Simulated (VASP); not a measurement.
# C64O (a cell with a defect) in VASP: notebook

The runs below take C64O (a cell with a defect) through single point, with PBEsol.

All numbers are computed with VASP 6.6.1; they aren't measurements. Logs are shortened: lines on timing, memory, paths and dates and some standing lists are left out, and cuts for length are marked.

### Step 1. The cell of the first run

The cell holds a defect, 65 atoms: a = 7.108 Å, b = 7.108 Å, c = 7.108 Å, α = 90.00°, β = 90.00°, γ = 90.00°.

### Step 2. Single point, PBEsol

File INCAR:

```
SYSTEM = C64O
PREC = Accurate
ENCUT = 520
EDIFF = 1E-6
ISMEAR = -1
SIGMA = 0.05
LREAL = Auto
LASPH = .True.
NELM = 120
ALGO = Normal
ISIF = 2
LWAVE = .False.
LCHARG = .False.
GGA = PS
NBANDS = 169
ISYM = -1
GGA_COMPAT = .False.
```

File KPOINTS:

```
explicit points
1
Reciprocal
  0.25000000   0.25000000   0.25000000 1
```

File POSCAR:

```
C64O
1.0
    7.1076060000      0.0000000000      0.0000000000
    0.0000000000      7.1076060000      0.0000000000
    0.0000000000      0.0000000000      7.1076060000
C O
64 1
Direct
    0.0028880000      0.0027060000      0.0003390000
    0.0038690000      0.0021770000      0.4988410000
    0.9979830000      0.5037690000      0.9944460000
    0.9935210000      0.5077520000      0.4962780000
    0.5021110000      0.9998610000      0.0019870000
    0.5137330000      0.9873780000      0.5040620000
    0.5007550000      0.4998880000      0.9993550000
    0.4985100000      0.4957450000      0.5000880000
    0.1261200000      0.1304670000      0.1277540000
    0.1300850000      0.1184790000      0.6328430000
    0.1222240000      0.6388030000      0.1126710000
    0.1273980000      0.6241070000      0.6225480000
    0.6269270000      0.1263060000      0.1255270000
    0.6318290000      0.1224590000      0.6283330000
    0.6241950000      0.6263690000      0.1242220000
    0.6259010000      0.6234730000      0.6234670000
    0.2509530000      0.2515990000      0.0011280000
    0.2836930000      0.2174920000      0.5336860000
    0.2509710000      0.7552960000      0.9949620000
    0.2512990000      0.7498210000      0.4995550000
    0.7496470000      0.2513910000      0.9975300000
    0.7515680000      0.2499610000      0.5003370000
    0.7509000000      0.7511560000      0.9990600000
    0.7518610000      0.7493930000      0.4983940000
    0.3729260000      0.3784330000      0.1241050000
    0.3873200000      0.3680930000      0.6400280000
    0.3764650000      0.8764890000      0.1256960000
    0.3796250000      0.8706730000      0.6272090000
    0.8676040000      0.3783920000      0.1169530000
    0.8771590000      0.3756010000      0.6227690000
    0.8758730000      0.8790150000      0.1240300000
    0.8784250000      0.8756220000      0.6236830000
    0.2538120000      0.0004160000      0.2546190000
    0.2538730000      0.9960590000      0.7542850000
    0.2402870000      0.5213480000      0.2310120000
    0.2523240000      0.4971640000      0.7501160000
    0.7518230000      0.0010370000      0.2498170000
    0.7549940000      0.9991610000      0.7510210000
    0.7469060000      0.5019110000      0.2477140000
    0.7512120000      0.4995370000      0.7481470000
    0.3954530000      0.1047940000      0.3860210000
    0.3785100000      0.1243560000      0.8793870000
    0.3716340000      0.6257700000      0.3725480000
    0.3763910000      0.6251900000      0.8745220000
    0.8761750000      0.1290970000      0.3739590000
    0.8780980000      0.1266950000      0.8751020000
    0.8720080000      0.6301630000      0.3724740000
    0.8752150000      0.6270760000      0.8713630000
    0.9861300000      0.2582260000      0.2388140000
    0.0036040000      0.2506410000      0.7491280000
    0.9991130000      0.7555590000      0.2466670000
    0.0026580000      0.7506160000      0.7478550000
    0.5022820000      0.2477760000      0.2533480000
    0.5092730000      0.2478770000      0.7585680000
    0.5005930000      0.7497200000      0.2497820000
    0.5023090000      0.7472000000      0.7503740000
    0.0925500000      0.4087560000      0.3426240000
    0.1259180000      0.3762910000      0.8747830000
    0.1267660000      0.8764160000      0.3750380000
    0.1278400000      0.8768230000      0.8744950000
    0.6251880000      0.3745910000      0.3753810000
    0.6286380000      0.3748320000      0.8766420000
    0.6313170000      0.8708860000      0.3753220000
    0.6271890000      0.8750900000      0.8754160000
    0.2352240000      0.3125860000      0.3905530000
```

Potentials or basis: VASP PAW PBE potentials, release 64 (C, O).

The run is started by

```bash
> cat potpaw_PBE.64/C/POTCAR potpaw_PBE.64/O/POTCAR > POTCAR
> mpirun -np 1 vasp_std > vasp.out
```

OUTCAR:

```text
SYSTEM = C64O
   PREC = Accurate
   ENCUT = 520
   EDIFF = 1E-6
   ISMEAR = -1
   LREAL = Auto
   LASPH = .True.
   NELM = 120
   ISIF = 2
   GGA = PS
   ISYM = -1

 ion  position               nearest neighbor table
   1  0.003  0.003  0.000-  46 1.53  31 1.54  60 1.55   9 1.55
   2  0.004  0.002  0.499-  59 1.53  32 1.55  10 1.55  45 1.56
   3  0.998  0.504  0.994-  48 1.51  58 1.54  11 1.55  29 1.55
   4  0.994  0.508  0.496-  57 1.48  47 1.51  30 1.54  12 1.55
   5  0.502  1.000  0.002-  42 1.52  27 1.53  13 1.54  64 1.54
   6  0.514  0.987  0.504-  41 1.45  63 1.49  28 1.54  14 1.55
[... 26 lines left out ...]
  33  0.254  0.000  0.255-  59 1.52  27 1.54  41 1.56   9 1.58
  34  0.254  0.996  0.754-  60 1.50  10 1.51  42 1.55  28 1.55
  35  0.240  0.521  0.231-  11 1.45  57 1.54  43 1.56  25 1.58  65 1.87
  36  0.252  0.497  0.750-  58 1.53  26 1.54  44 1.55  12 1.56
  37  0.752  0.001  0.250-  31 1.53  13 1.54  63 1.54  45 1.55
  38  0.755  0.999  0.751-  14 1.51  32 1.54  46 1.54  64 1.54
  39  0.747  0.502  0.248-  15 1.52  29 1.54  61 1.55  47 1.55
  40  0.751  0.500  0.748-  16 1.53  48 1.54  30 1.54  62 1.54
  41  0.395  0.105  0.386-   6 1.45  18 1.54  33 1.56  53 1.58  65 1.87
  42  0.379  0.124  0.879-   5 1.52  54 1.54  17 1.55  34 1.55
  43  0.372  0.626  0.373-  20 1.52  55 1.54  35 1.56   8 1.58
  44  0.376  0.625  0.875-  56 1.53   7 1.54  19 1.54  36 1.55
  45  0.876  0.129  0.374-  22 1.53  49 1.54  37 1.55   2 1.56
  46  0.878  0.127  0.875-   1 1.53  38 1.54  50 1.54  21 1.54
  47  0.872  0.630  0.372-  24 1.50   4 1.51  39 1.55  51 1.55
[... 16 lines left out ...]
  64  0.627  0.875  0.875-  23 1.52  38 1.54   5 1.54  56 1.55
  65  0.235  0.313  0.391-  18 1.27  57 1.27  41 1.87  35 1.87

IMPORTANT INFORMATION: All symmetrisations will be switched off!
NOSYMM: (Re-)initialisation of all symmetry stuff for point group C_1.

----------------------------------------------------------------------------------------

                                     Primitive cell

  volume of cell :     359.0625

  direct lattice vectors                    reciprocal lattice vectors
     7.107606000  0.000000000  0.000000000     0.140694349  0.000000000  0.000000000
     0.000000000  7.107606000  0.000000000     0.000000000  0.140694349  0.000000000
     0.000000000  0.000000000  7.107606000     0.000000000  0.000000000  0.140694349

  length of vectors
     7.107606000  7.107606000  7.107606000     0.140694349  0.140694349  0.140694349

  position of ions in fractional coordinates (direct lattice)
     0.002888000  0.002706000  0.000339000
     0.003869000  0.002177000  0.498841000
     0.997983000  0.503769000  0.994446000
     0.993521000  0.507752000  0.496278000
     0.502111000  0.999861000  0.001987000
     0.513733000  0.987378000  0.504062000
[... 57 lines left out ...]
     0.627189000  0.875090000  0.875416000
     0.235224000  0.312586000  0.390553000

  ion indices of the primitive-cell ions
   primitive index   ion index
                 1           1
                 2           2
                 3           3
                 4           4
                 5           5
                 6           6
[... 57 lines left out ...]
                64          64
                65          65

----------------------------------------------------------------------------------------

 KPOINTS: explicit points

Read explicit list of k-points.

 Found      1 k-points:

 Following reciprocal coordinates:
            Coordinates               Weight
  0.250000  0.250000  0.250000      1.000000
   k-points           NKPTS =      1   k-points in BZ     NKDIM =      1   number of bands    NBANDS=    169
   number of dos      NEDOS =    301   number of ions     NIONS =     65
   total plane-waves  NPLWV = 157464
   dimension x,y,z NGX =    54 NGY =   54 NGZ =   54
   dimension x,y,z NGXF=   108 NGYF=  108 NGZF=  108
   ions per type =              64   1
   NGX,Y,Z   is equivalent  to a cutoff of  12.63, 12.63, 12.63 a.u.
   NGXF,Y,Z  is equivalent  to a cutoff of  25.26, 25.26, 25.26 a.u.
 SYSTEM =  C64O
   PREC   = accura    normal or accurate (medium, high low for compatibility)
   ISTART =      0    job   : 0-new  1-cont  2-samecut
   ICHARG =      2    charge: 1-file 2-atom 10-const
   ISPIN  =      1    spin polarized calculation?
   LNONCOLLINEAR =      F non collinear calculations
   LSORBIT =      F    spin-orbit coupling
   LASPH  =      T    aspherical Exc in radial PAW
   ENCUT  =  520.0 eV  38.22 Ry    6.18 a.u.  13.22 13.22 13.22*2*pi/ulx,y,z
   NELM   =    120;   NELMIN=  2; NELMDL= -5     # of ELM steps
   EDIFF  = 0.1E-05   stopping-criterion for ELM
   LREAL  =      T    real-space projection
   EDIFFG = 0.1E-04   stopping-criterion for IOM
   NSW    =      0    number of steps for IOM
   IBRION =     -1    ionic relax: 0-MD 1-quasi-New 2-CG
   NFREE  =      0    steps in history (QN), initial steepest desc. (CG)
   ISIF   =      2    stress and relaxation
   ISYM   =     -1    0-nonsym 1-usesym 2-fastsym
   POTIM  = 0.5000    time-step for ionic-motion
   TEBEG  =    0.0;   TEEND  =   0.0 temperature during run
   PSTRESS=    0.0 pullay stress
   NELECT =     262.0000    total number of electrons
   NUPDOWN=      -1.0000    fix difference up-down
   EMIN   =  10.00;   EMAX   =-10.00  energy-range for DOS
   EFERMI =   0.00;   METHOD = LEGACY
   ISMEAR =    -1;   SIGMA  =   0.05  broadening in eV -4-tet -1-fermi 0-gaus
   EFERMI_NEDOS =   21; number of points for ismear=-14 and -15
   IALGO  =     38    algorithm
   IMIX   =      4    mixing-type and parameters
     AMIX     =   0.40;   BMIX     =  1.00
     AMIX_MAG =   1.60;   BMIX_MAG =  1.00
  volume/ion in A,a.u.               =       5.52        37.28
  Fermi-wavevector in a.u.,A,eV,Ry     =   1.473845  2.785164 29.554849  2.172220
  Thomas-Fermi vector in A             =   2.588689
   LORBIT       =      0    0 simple, 1 ext, 2 COOP (PROOUT), +10 PAW based schemes
   GGA     = PS    functional components
   LHFCALC =     F    Hartree Fock is set to
   AEXX    =    0.0000 exact exchange contribution
   IVDW    =     0    specifies the selected vdW correction
   LEPSILON=     F    determine dielectric tensor
   LRPA    =     F    only Hartree local field effects (RPA)
 non-spin polarized calculation
  energy-cutoff  :      520.00
  volume of cell :      359.06
 maximum number of plane-waves:      9651
 NGX is ok and might be reduce to    54

 number of electron     262.0000001 magnetization

 Free energy of the ion-electron system (eV)
  ---------------------------------------------------
  ext. energy  EPLUGINS =         0.00000000
  ---------------------------------------------------
  free energy    TOTEN  =      -614.03422293 eV

  energy without entropy =     -614.03422293  energy(sigma->0) =     -614.03422293

 E-fermi :  10.6486     XC(G=0): -13.5676

 val. band max:        9.4256996055   @ k =   0.2500   0.2500   0.2500
 cond. band min:      14.5589150048   @ k =   0.2500   0.2500   0.2500
 fundamental gap:      5.1332153993
 Fermi energy:        10.6486383982

 k-point     1 :       0.2500    0.2500    0.2500
  band No.  band energies     occupation
      1     -15.0846      2.00000
      2     -11.1691      2.00000
      3     -10.4149      2.00000
      4     -10.1525      2.00000
      5      -9.7346      2.00000
      6      -9.2711      2.00000
[... 135 lines left out ...]
    142      16.4299      0.00000
    143      16.5512      0.00000
 [bands above 143 left out]

------------------------ aborting loop because EDIFF is reached ----------------------------------------

  FORCE on cell =-STRESS in cart. coord.  units (eV):
  Direction    XX          YY          ZZ          XY          YZ          ZX
  --------------------------------------------------------------------------------------
  -------------------------------------------------------------------------------------
  Total       30.4202228     29.9471928     30.4569959    -24.3350819    -24.2332052     12.0085043
  in kB      135.7384660    133.6277529    135.9025517   -108.5858809   -108.1312954     53.5833010
  external PRESSURE =     135.0895902 kB  Pullay stress =       0.0000000 kB

 VOLUME and BASIS-vectors are now :
 -----------------------------------------------------------------------------
  energy-cutoff  :      520.00
  volume of cell :      359.06
      direct lattice vectors                 reciprocal lattice vectors
     7.107606000  0.000000000  0.000000000     0.140694349  0.000000000  0.000000000
     0.000000000  7.107606000  0.000000000     0.000000000  0.140694349  0.000000000
     0.000000000  0.000000000  7.107606000     0.000000000  0.000000000  0.140694349

 POSITION                                       TOTAL-FORCE (eV/Angst)
 -----------------------------------------------------------------------------------
      0.02053      0.01923      0.00241        -0.009946      0.022208      0.020664
      0.02750      0.01547      3.54557        -0.014571      0.009830      0.009613
      7.09327      3.58059      7.06813        -0.011744      0.006188      0.019629
      7.06156      3.60890      3.52735         0.001971      0.001086      0.016838
      3.56881      7.10662      0.01412        -0.002127      0.009321      0.025207
      3.65141      7.01789      3.58267         0.015726     -0.010134      0.032676
[... 57 lines left out ...]
      4.45781      6.21979      6.22211        -0.008416     -0.007752     -0.021071
      1.67188      2.22174      2.77590         0.076642      0.004861     -0.073267
 -----------------------------------------------------------------------------------
    total drift:                               -0.027276     -0.033590     -0.005412

  FREE ENERGIE OF THE ION-ELECTRON SYSTEM (eV)
  ---------------------------------------------------
  free  energy   TOTEN  =      -614.0342229322 eV

  energy  without entropy=     -614.0342229321  energy(sigma->0) =     -614.03422293
```

It took 80 s on 1 thread of Intel Xeon 6975P-C (Granite Rapids), shared host; peak memory 0.38 GiB.

What came out:

| Item | Value |
| --- | --- |
| Free energy | -614.0342 eV |
| Pressure | 13.5 GPa |
| Largest force | 0.243 eV/Å |
| Band gap on the k mesh | 5.13 eV |

Forces on the atoms (eV/Å):
```
C   -0.010  0.022  0.021
C   -0.015  0.010  0.010
C   -0.012  0.006  0.020
C    0.002  0.001  0.017
C   -0.002  0.009  0.025
C    0.016 -0.010  0.033
C   -0.019  0.021  0.018
C   -0.011  0.019  0.016
C    0.002 -0.016 -0.003
C   -0.021 -0.008 -0.003
C   -0.010  0.014 -0.036
C    0.005 -0.011 -0.009
C    0.000 -0.008 -0.013
C   -0.003  0.001 -0.013
C    0.008 -0.008 -0.022
C    0.002 -0.008 -0.026
C   -0.002  0.013 -0.003
C    0.086 -0.128  0.188
C    0.002  0.014  0.014
C    0.010  0.011  0.021
C   -0.006  0.004  0.011
C   -0.006  0.006  0.016
C    0.000  0.009  0.031
C   -0.001  0.008  0.037
C    0.012 -0.012  0.009
C    0.000  0.023 -0.009
C   -0.002 -0.006 -0.025
C   -0.011 -0.001 -0.011
C   -0.015  0.014 -0.026
C    0.008  0.000 -0.011
C    0.012 -0.021 -0.031
C   -0.003  0.002 -0.030
C    0.003  0.015 -0.001
C    0.017  0.004  0.012
C    0.050 -0.001  0.010
C    0.000  0.011  0.005
C   -0.006  0.009  0.019
C   -0.003  0.007  0.020
C    0.005  0.010  0.022
C   -0.006  0.010  0.025
C   -0.019  0.016 -0.067
C    0.002 -0.033 -0.014
C    0.019 -0.012 -0.003
C    0.011 -0.015 -0.006
C    0.009 -0.016 -0.009
C    0.009 -0.019 -0.011
C    0.005 -0.009 -0.044
C    0.003 -0.012 -0.015
C   -0.004 -0.031  0.004
C    0.000  0.009  0.003
C   -0.001 -0.005  0.028
C    0.003  0.010  0.019
C   -0.017  0.005  0.003
C    0.012 -0.018  0.023
C   -0.004  0.009  0.022
C    0.005  0.016  0.022
C   -0.183  0.121 -0.088
C    0.002 -0.014 -0.004
C   -0.011 -0.012 -0.025
C   -0.007 -0.014 -0.016
C    0.008  0.003 -0.018
C    0.008  0.004 -0.019
C    0.007 -0.016 -0.020
C   -0.008 -0.008 -0.021
O    0.077  0.005 -0.073
```

Caveat: the PAW data sets were made with another functional, which shifts forces and pressure a little.

### Step 3. Single point, PBEsol

INCAR is that of step 2.

KPOINTS is that of step 2.

Edit POSCAR of step 2 so:

```diff
@@ -45,3 +45,3 @@
     0.7518230000      0.0010370000      0.2498170000
-    0.7549940000      0.9991610000      0.7510210000
+    0.7549940000      0.9991620000      0.7510210000
     0.7469060000      0.5019110000      0.2477140000
@@ -54,3 +54,3 @@
     0.8780980000      0.1266950000      0.8751020000
-    0.8720080000      0.6301630000      0.3724740000
+    0.8720080000      0.6301630000      0.3724730000
     0.8752150000      0.6270760000      0.8713630000
@@ -61,3 +61,3 @@
     0.5022820000      0.2477760000      0.2533480000
-    0.5092730000      0.2478770000      0.7585680000
+    0.5092730000      0.2478770000      0.7585690000
     0.5005930000      0.7497200000      0.2497820000
```

Potentials or basis: VASP PAW PBE potentials, release 64 (C, O).

The run is started by

```bash
> cat potpaw_PBE.64/C/POTCAR potpaw_PBE.64/O/POTCAR > POTCAR
> mpirun -np 1 vasp_std > vasp.out
```

It took 79 s on 1 thread of Intel Xeon 6975P-C (Granite Rapids), shared host; peak memory 0.38 GiB.

Results (log left out):

| Item | Value |
| --- | --- |
| Free energy | -614.0342 eV |
| Pressure | 13.5 GPa |
| Largest force | 0.243 eV/Å |
| Band gap on the k mesh | 5.13 eV |

Forces on the atoms (eV/Å):
```
C   -0.010  0.022  0.021
C   -0.015  0.010  0.010
C   -0.012  0.006  0.020
C    0.002  0.001  0.017
C   -0.002  0.009  0.025
C    0.016 -0.010  0.033
C   -0.019  0.021  0.018
C   -0.011  0.019  0.016
C    0.002 -0.016 -0.003
C   -0.021 -0.008 -0.003
C   -0.010  0.014 -0.036
C    0.005 -0.011 -0.009
C    0.000 -0.008 -0.013
C   -0.003  0.002 -0.013
C    0.008 -0.008 -0.022
C    0.002 -0.008 -0.026
C   -0.002  0.013 -0.003
C    0.086 -0.128  0.188
C    0.002  0.014  0.014
C    0.010  0.011  0.021
C   -0.006  0.004  0.011
C   -0.006  0.006  0.016
C    0.000  0.009  0.031
C   -0.001  0.008  0.037
C    0.012 -0.012  0.009
C    0.001  0.023 -0.008
C   -0.002 -0.006 -0.025
C   -0.011 -0.001 -0.011
C   -0.015  0.014 -0.026
C    0.008  0.000 -0.011
C    0.012 -0.021 -0.031
C   -0.003  0.002 -0.030
C    0.003  0.015 -0.001
C    0.017  0.004  0.012
C    0.050 -0.001  0.010
C    0.000  0.011  0.005
C   -0.006  0.009  0.019
C   -0.003  0.006  0.020
C    0.005  0.010  0.022
C   -0.006  0.010  0.025
C   -0.019  0.016 -0.067
C    0.002 -0.033 -0.014
C    0.019 -0.012 -0.003
C    0.011 -0.015 -0.006
C    0.009 -0.016 -0.009
C    0.009 -0.019 -0.011
C    0.005 -0.009 -0.044
C    0.003 -0.012 -0.015
C   -0.004 -0.031  0.004
C    0.000  0.009  0.003
C   -0.001 -0.005  0.028
C    0.003  0.010  0.019
C   -0.017  0.005  0.003
C    0.012 -0.018  0.023
C   -0.004  0.009  0.022
C    0.005  0.016  0.022
C   -0.183  0.121 -0.088
C    0.002 -0.014 -0.004
C   -0.011 -0.012 -0.025
C   -0.007 -0.014 -0.016
C    0.008  0.003 -0.018
C    0.008  0.004 -0.019
C    0.007 -0.016 -0.020
C   -0.008 -0.008 -0.021
O    0.077  0.005 -0.073
```

Stress tensor (GPa, compression positive):
```
 13.57 -10.86   5.36
-10.86  13.36 -10.81
  5.36 -10.81  13.59
```

Levels at points of the mesh, in eV from the valence-band top:
```tsv
k point	band 128	band 129	band 130	band 131	band 132	band 133	band 134	band 135
(0.25, 0.25, 0.25)	-1.04	-0.23	-0.14	0.00	5.13	5.37	5.47	5.65
```

Caveat: the PAW data sets were made with another functional, which shifts forces and pressure a little.
